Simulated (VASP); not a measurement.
# Sb (P6_3/mmc) in VASP: a series of runs

Runs on Sb. Level: PBE. Tasks: single point.

Program: VASP 6.6.1. These are calculated values, not measurements. Logs are shortened: lines on timing, memory, paths and dates and some standing lists are left out, and cuts for length are marked.

### 1 The cell of the first run

The structure is hexagonal, space group P6_3/mmc (No. 194). Conventional cell: a = 3.262 Å, b = 3.262 Å, c = 5.123 Å, α = 90.00°, β = 90.00°, γ = 120.00°. Within 4.2 Å of Sb (site symmetry -6m2) lie 12 Sb at 3.18 to 3.26 Å.

This isn't the form of Sb at room conditions, which is rhombohedral.

### 2 Single point, PBE

The input, INCAR:

```
SYSTEM = Sb
ALGO = Normal
EDIFF = 1E-6
ENCUT = 500
GGA = PE
GGA_COMPAT = .False.
ISIF = 2
ISMEAR = 0
LASPH = .True.
LCHARG = .True.
LELF = .True.
LREAL = .False.
LVHAR = .True.
LWAVE = .False.
NBANDS = 12
NELM = 120
PREC = Accurate
SIGMA = 0.15
```

The input, KPOINTS:

```
k-points
0
Gamma
  10 10 6
  0 0 0
```

The input, POSCAR:

```
Sb
1.0
    3.2620217420      0.0000000000      0.0000000000
   -1.6310108710      2.8249940934      0.0000000000
    0.0000000000      0.0000000000      5.1232353486
Sb
2
Direct
    0.3333333333      0.6666666667      0.2500000000
    0.6666666667      0.3333333333      0.7500000000
```

Potentials or basis: VASP PAW PBE potentials, release 64 (Sb).

Command:

```console
$ cat potpaw_PBE.64/Sb/POTCAR > POTCAR
$ mpirun -np 1 vasp_std > vasp.out
```

OUTCAR:

```text
SYSTEM = Sb
   EDIFF = 1E-6
   ENCUT = 500
   GGA = PE
   ISIF = 2
   ISMEAR = 0
   LASPH = .True.
   LREAL = .False.
   NELM = 120
   PREC = Accurate

 ion  position               nearest neighbor table
   1  0.333  0.667  0.250-   2 3.18   2 3.18   2 3.18   2 3.18   2 3.18   2 3.18
   2  0.667  0.333  0.750-   1 3.18   1 3.18   1 3.18   1 3.18   1 3.18   1 3.18

  LATTYP: Found a hexagonal cell.
 ALAT       =     3.2620217420
 C/A-ratio  =     1.5705705706

  Lattice vectors:

 A1 = (   3.2620217420,   0.0000000000,   0.0000000000)
 A2 = (  -1.6310108710,   2.8249940934,   0.0000000000)
 A3 = (   0.0000000000,   0.0000000000,   5.1232353486)

Analysis of symmetry for initial positions (statically):
=====================================================================
 Subroutine PRICEL returns:
 Original cell was already a primitive cell.

 Routine SETGRP: Setting up the symmetry group for a
 hexagonal supercell.

 Subroutine GETGRP returns: Found 24 space group operations
 (whereof 12 operations were pure point group operations)
 out of a pool of 24 trial point group operations.

The static configuration has the point symmetry D_3d.
 The point group associated with its full space group is D_6h.

Analysis of symmetry for dynamics (positions and initial velocities):
=====================================================================
 Subroutine PRICEL returns:
 Original cell was already a primitive cell.

 Routine SETGRP: Setting up the symmetry group for a
 hexagonal supercell.

 Subroutine GETGRP returns: Found 24 space group operations
 (whereof 12 operations were pure point group operations)
 out of a pool of 24 trial point group operations.

The dynamic configuration has the point symmetry D_3d.
 The point group associated with its full space group is D_6h.

 Subroutine INISYM returns: Found 24 space group operations
 (whereof 12 operations are pure point group operations),
 and found     1 'primitive' translations

----------------------------------------------------------------------------------------

                                     Primitive cell

  volume of cell :      47.2116

  direct lattice vectors                    reciprocal lattice vectors
     3.262021742  0.000000000  0.000000000     0.306558349  0.176991521  0.000000000
    -1.631010871  2.824994093  0.000000000     0.000000000  0.353983041  0.000000000
     0.000000000  0.000000000  5.123235349     0.000000000  0.000000000  0.195189159

  length of vectors
     3.262021742  3.262022086  5.123235349     0.353983078  0.353983041  0.195189159

  position of ions in fractional coordinates (direct lattice)
     0.333333333  0.666666667  0.250000000
     0.666666667  0.333333333  0.750000000

  ion indices of the primitive-cell ions
   primitive index   ion index
                 1           1
                 2           2

----------------------------------------------------------------------------------------

 KPOINTS: k-points

Automatic generation of k-mesh.
 Grid dimensions read from file:
 generate k-points for:   10   10    6

 Generating k-lattice:

  Cartesian coordinates                     Fractional coordinates (reciprocal lattice)
     0.030655835  0.017699152  0.000000000     0.100000000 -0.000000000  0.000000000
     0.000000000  0.035398304  0.000000000     0.000000000  0.100000000  0.000000000
     0.000000000  0.000000000  0.032531527     0.000000000  0.000000000  0.166666667

  Length of vectors
     0.035398308  0.035398304  0.032531527

  Shift w.r.t. Gamma in fractional coordinates (k-lattice)
     0.000000000  0.000000000  0.000000000

 Subroutine IBZKPT returns following result:
 ===========================================

 Found     56 irreducible k-points:

 Following reciprocal coordinates:
            Coordinates               Weight
  0.000000  0.000000  0.000000      1.000000
  0.100000 -0.000000  0.000000      6.000000
  0.200000 -0.000000  0.000000      6.000000
  0.300000  0.000000  0.000000      6.000000
  0.400000  0.000000  0.000000      6.000000
  0.500000  0.000000  0.000000      3.000000
[... 16 lines left out ...]
  0.300000  0.100000  0.166667     24.000000
  0.400000  0.100000  0.166667     24.000000
 [... further k-points ...]
   k-points           NKPTS =     56   k-points in BZ     NKDIM =     56   number of bands    NBANDS=     12
   number of dos      NEDOS =    301   number of ions     NIONS =      2
   total plane-waves  NPLWV =  23040
   dimension x,y,z NGX =    24 NGY =   24 NGZ =   40
   dimension x,y,z NGXF=    48 NGYF=   48 NGZF=   80
   ions per type =               2
   NGX,Y,Z   is equivalent  to a cutoff of  12.23, 12.23, 12.98 a.u.
   NGXF,Y,Z  is equivalent  to a cutoff of  24.46, 24.46, 25.96 a.u.
 SYSTEM =  Sb
   PREC   = accura    normal or accurate (medium, high low for compatibility)
   ISTART =      0    job   : 0-new  1-cont  2-samecut
   ICHARG =      2    charge: 1-file 2-atom 10-const
   ISPIN  =      1    spin polarized calculation?
   LNONCOLLINEAR =      F non collinear calculations
   LSORBIT =      F    spin-orbit coupling
   LASPH  =      T    aspherical Exc in radial PAW
   ENCUT  =  500.0 eV  36.75 Ry    6.06 a.u.   5.95  5.95  9.34*2*pi/ulx,y,z
   NELM   =    120;   NELMIN=  2; NELMDL= -5     # of ELM steps
   EDIFF  = 0.1E-05   stopping-criterion for ELM
   LREAL  =      F    real-space projection
   EDIFFG = 0.1E-04   stopping-criterion for IOM
   NSW    =      0    number of steps for IOM
   IBRION =     -1    ionic relax: 0-MD 1-quasi-New 2-CG
   NFREE  =      0    steps in history (QN), initial steepest desc. (CG)
   ISIF   =      2    stress and relaxation
   ISYM   =      2    0-nonsym 1-usesym 2-fastsym
   POTIM  = 0.5000    time-step for ionic-motion
   TEBEG  =    0.0;   TEEND  =   0.0 temperature during run
   PSTRESS=    0.0 pullay stress
   NELECT =      10.0000    total number of electrons
   NUPDOWN=      -1.0000    fix difference up-down
   EMIN   =  10.00;   EMAX   =-10.00  energy-range for DOS
   EFERMI =   0.00;   METHOD = LEGACY
   ISMEAR =     0;   SIGMA  =   0.15  broadening in eV -4-tet -1-fermi 0-gaus
   EFERMI_NEDOS =   21; number of points for ismear=-14 and -15
   IALGO  =     38    algorithm
   IMIX   =      4    mixing-type and parameters
     AMIX     =   0.40;   BMIX     =  1.00
     AMIX_MAG =   1.60;   BMIX_MAG =  1.00
  volume/ion in A,a.u.               =      23.61       159.30
  Fermi-wavevector in a.u.,A,eV,Ry     =   0.975870  1.844127 12.957129  0.952322
  Thomas-Fermi vector in A             =   2.106444
   LORBIT       =      0    0 simple, 1 ext, 2 COOP (PROOUT), +10 PAW based schemes
   GGA     = PE    functional components
   LHFCALC =     F    Hartree Fock is set to
   AEXX    =    0.0000 exact exchange contribution
   IVDW    =     0    specifies the selected vdW correction
   LEPSILON=     F    determine dielectric tensor
   LRPA    =     F    only Hartree local field effects (RPA)
 non-spin polarized calculation
 Gauss-broadening in eV      SIGMA  =   0.15
  energy-cutoff  :      500.00
  volume of cell :       47.21
 maximum number of plane-waves:      1214
 NGX is ok and might be reduce to    24

 number of electron      10.0000000 magnetization

 Free energy of the ion-electron system (eV)
  ---------------------------------------------------
  ext. energy  EPLUGINS =         0.00000000
  ---------------------------------------------------
  free energy    TOTEN  =        -7.46520453 eV

  energy without entropy =       -7.44868824  energy(sigma->0) =       -7.45694639

 E-fermi :  10.2915     XC(G=0): -10.8167

 val. band max:       10.2827015596   @ k =   0.1000   0.1000   0.5000
 cond. band min:      10.3207185827   @ k =   0.4000   0.2000   0.1667
 fundamental gap:      0.0380170231
 Fermi energy:        10.2914679720

 k-point     1 :       0.0000    0.0000    0.0000
  band No.  band energies     occupation
      1      -3.6922      2.00000
      2       1.2894      2.00000
      3       3.7286      2.00000
      4      14.0673      0.00000
      5      14.0673      0.00000
      6      16.1227      0.00000
      7      16.1227      0.00000
      8      17.5042      0.00000
      9      18.1436      0.00000
     10      19.2258      0.00000
     11      20.7290      0.00000
     12      20.7290      0.00000

 k-point     2 :       0.1000   -0.0000    0.0000
  band No.  band energies     occupation
      1      -3.4993      2.00000
      2       1.4591      2.00000
      3       3.9306      2.00000
      4      12.2471      0.00000
      5      13.3324      0.00000
      6      15.2162      0.00000
      7      16.4205      0.00000
      8      17.0349      0.00000
      9      18.2748      0.00000
     10      19.4881      0.00000
     11      20.6266      0.00000
     12      20.7737      0.00000

 k-point     3 :       0.2000   -0.0000    0.0000
  band No.  band energies     occupation
      1      -2.9228      2.00000
      2       1.9514      2.00000
      3       4.5292      2.00000
      4       9.3950      2.00000
      5      12.1782      0.00000
      6      13.2677      0.00000
      7      15.4355      0.00000
      8      16.1377      0.00000
      9      16.4960      0.00000
     10      19.6606      0.00000
     11      20.4921      0.00000
     12      20.7786      0.00000
[... 286 lines left out ...]
 k-point    23 :       0.3000    0.1000    0.1667
  band No.  band energies     occupation
      1      -1.0676      2.00000
      2       2.3819      2.00000
      3       5.5610      2.00000
      4       7.7199      2.00000
      5       8.7364      2.00000
      6      10.0527      1.97561
      7      12.8931      0.00000
      8      13.6006      0.00000
      9      16.5806      0.00000
     10      17.5965      0.00000
     11      20.1143      0.00000
     12      20.3089      0.00000

 k-point    24 :       0.4000    0.1000    0.1667
  band No.  band energies     occupation
      1       0.2670      2.00000
      2       2.3066      2.00000
      3       4.9644      2.00000
      4       6.9800      2.00000
      5       8.5622      2.00000
      6       9.6862      2.00000
      7      11.4525      0.00000
      8      12.9391      0.00000
      9      16.2189      0.00000
     10      17.2005      0.00000
     11      20.0965      0.00000
     12      21.1453      0.00000

 [... further k-points ...]

------------------------ aborting loop because EDIFF is reached ----------------------------------------

  FORCE on cell =-STRESS in cart. coord.  units (eV):
  Direction    XX          YY          ZZ          XY          YZ          ZX
  --------------------------------------------------------------------------------------
  -------------------------------------------------------------------------------------
  Total        3.5709454      3.5709464      3.9641615      0.0000000     -0.0000000      0.0000000
  in kB      121.1839452    121.1839792    134.5281658      0.0000000     -0.0000000      0.0000000
  external PRESSURE =     125.6320301 kB  Pullay stress =       0.0000000 kB

 VOLUME and BASIS-vectors are now :
 -----------------------------------------------------------------------------
  energy-cutoff  :      500.00
  volume of cell :       47.21
      direct lattice vectors                 reciprocal lattice vectors
     3.262021742  0.000000000  0.000000000     0.306558349  0.176991521  0.000000000
    -1.631010871  2.824994093  0.000000000     0.000000000  0.353983041  0.000000000
     0.000000000  0.000000000  5.123235349     0.000000000  0.000000000  0.195189159

 POSITION                                       TOTAL-FORCE (eV/Angst)
 -----------------------------------------------------------------------------------
     -0.00000      1.88333      1.28081         0.000000      0.000000      0.000000
      1.63101      0.94166      3.84243        -0.000000     -0.000000      0.000000
 -----------------------------------------------------------------------------------
    total drift:                               -0.000000      0.000000      0.000000

  FREE ENERGIE OF THE ION-ELECTRON SYSTEM (eV)
  ---------------------------------------------------
  free  energy   TOTEN  =        -7.4652045322 eV

  energy  without entropy=       -7.4486882435  energy(sigma->0) =       -7.45694639
```

Run time: 16 s. Hardware: 1 thread of AMD EPYC 7R13 (Zen 3), shared host; peak memory 0.14 GiB.

What came out:

* Free energy: -7.4652 eV
* Pressure: 12.6 GPa
* Band gap on the k mesh: zero (bands 5 and 6 overlap by 8.18 eV)

Levels at points of the mesh, in eV from the Fermi level:
```tsv
k point	band 3	band 4	band 5	band 6	band 7	band 8
(0.00, 0.00, 0.00)	-6.56	3.78	3.78	5.83	5.83	7.21
(0.50, 0.00, 0.00)	-4.23	-3.01	-2.65	-0.30	0.11	4.22
(0.00, 0.00, 0.50)	-0.17	-0.17	4.83	4.83	4.83	4.83
(0.50, 0.00, 0.50)	-6.07	-6.07	1.66	1.66	2.51	2.51
```

Caveat: the cell stands under pressure; spin-orbit coupling is left out, which moves the levels of the heavy elements.

(Part 1 of 2 ends here.)

The gap in the log of VASP goes by the Fermi energy; the results here count the filled bands.